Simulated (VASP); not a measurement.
# Hf2CO2: single point with PBE+D3(BJ)

System: Hf2CO2, a slab with vacuum.

```
O Hf C
1.0
     3.26011    0.00000    0.00000
    -1.63005    2.82334    0.00000
     0.00000    0.00000   25.90000
O Hf C
2 2 1
Cartesian
  0.0000 0.0000 13.6545
  0.0000 1.8822 18.2690
  0.0000 1.8822 14.5739
  0.0000 0.0000 17.3301
  1.6301 0.9411 15.9554
```

* Program: VASP 6.6.1
* Task: single point
* Functional: PBE
* Dispersion: D3(BJ)
* Potentials or basis: VASP PAW PBE potentials, release 64 (O, Hf_pv, C)
* Cutoff: 520 eV
* k mesh: 12 × 12 × 1
* Occupations: gaussian, width 0.04 eV
* Spin: no spin polarisation
* Dipole correction: yes
* Further INCAR settings: ALGO = Normal; EDIFF = 1e-06; NBANDS = 26; NELMDL = -8

| Property | Result |
| --- | --- |
| Largest force | 0.242 eV/Å |
| Band gap on the k mesh | 1.01 eV (least direct gap 2.15 eV) |
| Dispersion energy per atom | -0.186 eV |
| Ionisation potential of the upper face | 5.44 eV |

Forces on the atoms (eV/Å):
```
O    0.000  0.000 -0.100
O    0.000  0.000 -0.173
Hf   0.000  0.000  0.242
Hf   0.000  0.000  0.082
C    0.000  0.000 -0.051
```

Levels at points of the mesh, in eV from the valence-band top:
```csv
k point,band 16,band 17,band 18,band 19,band 20,band 21
"(0.00, 0.00, 0.00)",-1.45,0.00,0.00,2.28,2.28,2.61
"(0.50, 0.00, 0.00)",-3.07,-1.51,-1.14,1.01,3.55,4.70
```

Run time: 5.4 min on 1 thread of AMD EPYC 7R43 64-Core Processor (Zen 3), on a shared host, peak memory 0.35 GiB.

Caveat: spin-orbit coupling is left out, which moves the levels of the heavy elements.
